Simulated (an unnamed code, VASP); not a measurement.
WSe2 in VASP and in the unnamed code

INCAR

```
SYSTEM = WSe2
PREC = Accurate
ENCUT = 500
EDIFF = 1E-6
ISMEAR = 0
SIGMA = 0.05
LREAL = .False.
LASPH = .True.
NELM = 120
ALGO = Normal
ISIF = 2
LWAVE = .False.
LCHARG = .True.
LELF = .True.
LVHAR = .True.
NBANDS = 20
GGA_COMPAT = .False.
```

Contents of KPOINTS:

```
Automatic mesh
0
Gamma
  9 9 2
  0 0 0
```

Contents of POSCAR:

```
WSe2
1.0
    3.3772833224      0.0000000000      0.0000000000
   -1.6886416612      2.9248131530      0.0000000000
    0.0000000000      0.0000000000     16.6603124568
W Se
1 2
Direct
    0.0000000000      0.0000000000      0.0000000000
    0.3333333333      0.6666666667      0.0999280284
    0.3333333333      0.6666666667      0.9000719716
```

Input for the unnamed code:

```yaml
crystal:
  lattice:
    - [3.3772833224, 0.0, 0.0]
    - [-1.6886416612, 2.924813153, 0.0]
    - [0.0, 0.0, 16.6603124568]
  atoms:
    - { symbol: W, position: [0.0, 0.0, 0.0] }
    - { symbol: Se, position: [0.3333333333, 0.6666666667, 0.0999280284] }
    - { symbol: Se, position: [0.3333333333, 0.6666666667, 0.9000719716] }
basis:
  ecutwfc: 420
kpoints:
  mp_grid: { grid: [9, 9, 2] }
hamiltonian:
  xc: lda
  pseudopotentials: { kind: paw, paw: { folder: soft_1 } }
scf:
  occupations: { method: gaussian, width: 0.05 }
output:
  forces: true
  stress: true
  eigenvalues: true
```

Change from the starting cell: mode 9 frozen in at +0.000 Å, equal normal strain along x and y +0.0400.

Alike in both runs: task single point; functional LDA; k mesh 9 × 9 × 2; occupations gaussian, width 0.05 eV; no spin polarisation.

|  | VASP | unnamed code |
| --- | --- | --- |
| version | VASP 6.6.1 | unnamed code |
| potentials or method | VASP PAW LDA potentials, release 64 (W_sv, Se), cutoff 500 eV | scalar-relativistic, plane waves, PAW |
| valence electrons in the cell | 26 | 46 |

|  | VASP | unnamed code | unnamed code less VASP |
| --- | --- | --- | --- |
| gap on the k mesh at the Fermi level (eV) | 1.36 | 1.35 | -0.003 |
| least direct gap on the mesh (eV) | 1.36 | 1.35 | -0.003 |
| rms of the force components (eV/Å) | 0.340 | 0.380 | +0.0399 |

LDA's correlation is that of Perdew and Zunger in VASP and of Perdew and Wang (1992) in the unnamed code. Atom by atom the forces differ by 0.040 eV/Å (rms over components). VASP's potentials hold 26 valence electrons a cell and the unnamed code's 46, so a difference there can come from the potentials and not from the codes.

Neither program's run includes spin-orbit coupling.

Run times:

|  | VASP | unnamed code |
| --- | --- | --- |
| wall time | not given | 16 s |
| run on | 1 core | 1 thread |
| processor | Intel Xeon Platinum 8488C (Sapphire Rapids) | Arm Neoverse N1 |
| launch command | `mpirun -np 1 vasp_std > vasp.out` | `dft run input.yaml --threads 1 --pin off --max-ram 2048MiB --backend cpu --events-out ev --progress --plain --runs-dir out` |

Each time is that of a single run on a shared host, so it is rough. A time includes anything else that the run computed. The unnamed code was a development build. These times show the scale of the cost.
